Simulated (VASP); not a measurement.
Here is a VASP 6.6.1 calculation.

INCAR

```
  PREC = Accurate
  ENCUT = 520
  EDIFF = 1E-6
  ISMEAR = 0
  SIGMA = 0.05
  LREAL = F
  LASPH = T
  NELM = 100
  ALGO = Normal
  ISIF = 2
  LWAVE = F
  LCHARG = F
  GGA = PS
  NBANDS = 24
```

The input KPOINTS:

```
regular mesh
0
Gamma
  8 8 4
```

The input POSCAR:

```
AcAs
1.0
    4.3711362094      0.0000000000      0.0000000000
   -2.1855681047      3.7855150007      0.0000000000
    0.0000000000      0.0000000000      7.6453851519
Ac As
2 2
Direct
    0.3333333333      0.6666666667      0.2500000000
    0.6666666667      0.3333333333      0.7500000000
    0.0000000000      0.0000000000      0.0000000000
    0.0000000000      0.0000000000      0.5000000000
```

Potentials or basis: VASP PAW PBE potentials, release 64 (Ac, As).

Run with:

```console
$ cat potpaw_PBE.64/Ac/POTCAR potpaw_PBE.64/As/POTCAR > POTCAR
$ mpirun -np 1 vasp_std > vasp.out
```

Problem. Predict the band gap on the k mesh.

Solution. Zero (bands 16 and 17 overlap by 0.35 eV).

Problem. What does it give for the pressure?

Solution. 0.1 GPa.

Caveat: the PAW data sets were made with another functional, which shifts forces and pressure a little; spin-orbit coupling is left out, which moves the levels of the heavy elements.

Time and hardware: the PBEsol single point behind this (4 atoms in its input) took 42 s of wall time on one MPI rank of Intel Xeon 6975P-C (Granite Rapids). The host was shared with other jobs, which can slow a run.
